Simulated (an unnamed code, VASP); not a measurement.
**NaI: VASP beside the unnamed code**

```
Na I
1.0
     2.32827   -6.14318    0.00000
     2.32827    6.14318    0.00000
     0.00000    0.00000    4.62508
Na I
2 2
Direct
  0.85400 0.14600 0.75000
  0.14600 0.85400 0.25000
  0.55000 0.45000 0.75000
  0.45000 0.55000 0.25000
```

Alike in both runs: task relaxation of cell and atoms; functional PBE; k mesh 4 × 4 × 4; occupations gaussian, width 0.1 eV; no spin polarisation.

|  | VASP | unnamed code |
| --- | --- | --- |
| version | VASP 6.6.1 | unnamed code |
| potentials or method | VASP PAW PBE potentials, release 64 (Na_pv, I), cutoff 600 eV | scalar-relativistic, plane waves, PAW |
| valence electrons in the cell | 28 | 52 |

The unnamed code gave:

| Quantity | Value |
| --- | --- |
| gap on the k mesh at the Fermi level, each at its own relaxed structure (eV) | 3.29 |
| relaxed volume (Å³/atom) | 37.02 |
| relaxed cell length with the largest relative difference (Å) | 7.569 |

What did VASP give for the same quantities?

gap on the k mesh at the Fermi level, each at its own relaxed structure (eV): 3.47; relaxed volume (Å³/atom): 38.80; relaxed cell length with the largest relative difference (Å): 7.946.

VASP's potentials hold 28 valence electrons a cell and the unnamed code's 52, so a difference there can come from the potentials and not from the codes.

Spin-orbit coupling is off throughout. Noted on VASP's run: the volume moved by over 15 %.

How long it took:

|  | VASP | unnamed code |
| --- | --- | --- |
| wall time | not given | 50 s |
| run on | 1 core | 1 thread |
| processor | Intel Xeon Platinum 8559C (Emerald Rapids) | Intel Xeon Platinum 8175M (Skylake/Cascade Lake) |
| launch command | `mpirun -np 1 vasp_std > vasp.out` | `dft run input.yaml --threads 1 --pin off --max-ram 2560MiB --backend cpu --events-out ev --progress --plain --runs-dir out` |

Each run was timed once on a shared host, so it is rough. The unnamed code's time covers its whole relaxation, of 9 steps. The unnamed code was a development build. These times show the scale of the cost.
